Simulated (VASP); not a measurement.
Write the native input for VASP 6.6.1 that does the following.

```yaml
Task: single point
Functional: PBE
Potentials_or_basis: VASP PAW PBE potentials, release 64 (Co, Sn_d)
Cutoff: 520 eV
k_mesh: 9 × 9 × 8
Occupations: gaussian, width 0.1 eV
Spin: no spin polarisation
Dipole_correction: no
Further_INCAR_settings: ALGO = Fast; EDIFF = 1e-07; NBANDS = 44
```

The structure of CoSn lies in POSCAR:

```
CoSn
1.0
    5.1326917306      0.0000000000      0.0000000000
   -2.5663458653      4.4450414285      0.0000000000
    0.0000000000      0.0000000000      4.0993267748
Co Sn
3 3
Direct
    0.0000000000      0.5000000000      0.0000000000
    0.5000000000      0.5000000000      0.0000000000
    0.5000000000      0.0000000000      0.0000000000
    0.6666666667      0.3333333333      0.5000000000
    0.3333333333      0.6666666667      0.5000000000
    0.0000000000      0.0000000000      0.0000000000
```

These files were run (other wordings do the same):

INCAR

```
SYSTEM = CoSn
PREC = Accurate
ENCUT = 520
EDIFF = 1E-7
ISMEAR = 0
SIGMA = 0.1
LREAL = .False.
LASPH = .True.
NELM = 100
ALGO = Fast
ISIF = 2
LWAVE = .False.
LCHARG = .False.
GGA = PE
NBANDS = 44
```

KPOINTS

```
regular mesh
0
Gamma
  9 9 8
  0 0 0
```

Potentials or basis: VASP PAW PBE potentials, release 64 (Co, Sn_d).

Launch:

```sh
$ cat potpaw_PBE.64/Co/POTCAR potpaw_PBE.64/Sn_d/POTCAR > POTCAR
$ mpirun -np 1 vasp_std > vasp.out
```

Results of the run:

```yaml
Pressure: 15.0 GPa
Band_gap_on_the_k_mesh: zero (an odd number of electrons rules out a gap without spin polarisation)
```

Caveat: the cell stands under pressure; spin-orbit coupling is left out, which moves the levels of the heavy elements; the run has no spin polarisation.

It took 2.6 min on 1 thread of Intel(R) Xeon(R) 6975P-C (Granite Rapids), with other jobs on the host, peak memory 0.34 GiB.
